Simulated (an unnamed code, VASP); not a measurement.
**One calculation of LaH3O3, two programs**

```
CELL_PARAMETERS angstrom
6.61684 0.00000 0.00000
0.00000 3.83223 0.00000
-3.26487 0.00000 5.81018
ATOMIC_POSITIONS crystal
La 0.16359 0.75000 0.83001
La 0.83641 0.25000 0.16999
H 0.63547 0.75000 0.35135
H 0.63991 0.75000 0.80145
H 0.21605 0.75000 0.35611
H 0.36453 0.25000 0.64865
H 0.36009 0.25000 0.19855
H 0.78395 0.25000 0.64389
O 0.58583 0.75000 0.18748
O 0.80673 0.75000 0.90153
O 0.10520 0.75000 0.41272
O 0.41417 0.25000 0.81252
O 0.19327 0.25000 0.09847
O 0.89480 0.25000 0.58728
```

Alike in both runs: task electric field gradients; functional PBEsol; k mesh 4 × 6 × 4; occupations fermi-dirac, width 0.02 eV; no spin polarisation.

|  | VASP | unnamed code |
| --- | --- | --- |
| version | VASP 6.6.1 | unnamed code |
| potentials or method | VASP PAW PBE potentials, release 64 (La, H, O) | plane-wave PAW, scalar-relativistic |
| plane-wave cutoff (eV) | 520 | 420 |
| valence electrons in the cell | 64 | 64 |

VASP gave:

```
gap on the k mesh at the Fermi level (eV)                     : 3.69
pressure (GPa)                                                : -3.5
traceless stress, the component that is largest in VASP (GPa) : -1.01
rms of the force components (eV/Å)                            : 0.202
size of Vzz on the site where it differs most (V/Å²)          : 114.8
```

Question: What did the unnamed code give for the same quantities?

Answer: gap on the k mesh at the Fermi level (eV): 3.72; pressure (GPa): -3.5; traceless stress, the component that is largest in VASP (GPa): -0.72; rms of the force components (eV/Å): 0.138; size of Vzz on the site where it differs most (V/Å²): 116.4.

VASP's potentials were made for PBE, not for PBEsol. Atom by atom the forces differ by 0.076 eV/Å (rms over components).

Neither program's run includes spin-orbit coupling.

Run times:

- unnamed code: 26 s of wall time on 1 thread of an Arm Neoverse V1, started by `dft run input.yaml --threads 1 --pin off --max-ram 2560MiB --backend cpu --events-out ev --progress --plain --runs-dir out`.

Each time is that of a single run on a shared host, so it is rough. A time includes anything else that the run computed. The unnamed code was a development build. These times show the scale of the cost.
